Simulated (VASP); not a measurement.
Runs of VASP 6.6.1 on SrO. The structure is that of space group I4/mmm (No. 139), or close to it. The cells are those of the table. 

```csv
cell,gap on the mesh (eV),pressure (GPa)
"a = 3.637, b = 3.637, c = 3.489 Å, angles 61.3, 61.3, 57.3°, 2 atoms",3.54,8.0
"a = 3.568, b = 3.568, c = 3.344 Å, angles 62.1, 62.1, 55.9°, 2 atoms",(c),23.5
"a = 3.492, b = 3.492, c = 3.344 Å, angles 61.4, 61.4, 57.2°, 2 atoms",3.15,(b)
"a = 3.417, b = 3.417, c = 3.489 Å, angles 59.3, 59.3, 61.4°, 2 atoms",3.15,26.5
"a = 3.646, b = 3.646, c = 3.344 Å, angles 62.7, 62.7, 54.6°, 2 atoms",3.20,19.8
"a = 3.492, b = 3.492, c = 3.634 Å, angles 58.6, 58.6, 62.7°, 2 atoms",3.08,(a)
```

Alike in all rows: task single point; level r2SCAN; potentials or basis VASP PAW PBE potentials, release 64 (Sr_sv, O); no spin polarisation; k mesh 8 × 8 × 8; cutoff (eV) 520; smearing gaussian 0.05 eV.

Fill in the values left out.

(a) 14.0; (b) 28.6; (c) 3.16.

Caveats: the PAW data sets were made with another functional, which shifts forces and pressure a little; the stress differs along the axes, from -1 to 13 GPa (at least some runs); the stress differs along the axes, from 3 to 34 GPa (at least some runs); the stress differs along the axes, from 11 to 37 GPa (at least some runs); the stress differs along the axes, from 21 to 37 GPa (at least some runs); the stress differs along the axes, from -2 to 31 GPa (at least some runs); the stress differs along the axes, from 7 to 29 GPa (at least some runs).

A k mesh can miss the band edges, and the runs leave out spin-orbit coupling on Sr.

Run times: 6 timed runs behind this (r2SCAN single point; inputs of 2 atoms) took 2.2 to 2.9 min of wall time each (median 2.4 min), on one MPI rank of AMD EPYC 7R43 (Zen 3). Launch command: `mpirun -np 1 vasp_std > vasp.out`. The hosts were shared, so the times are rough.
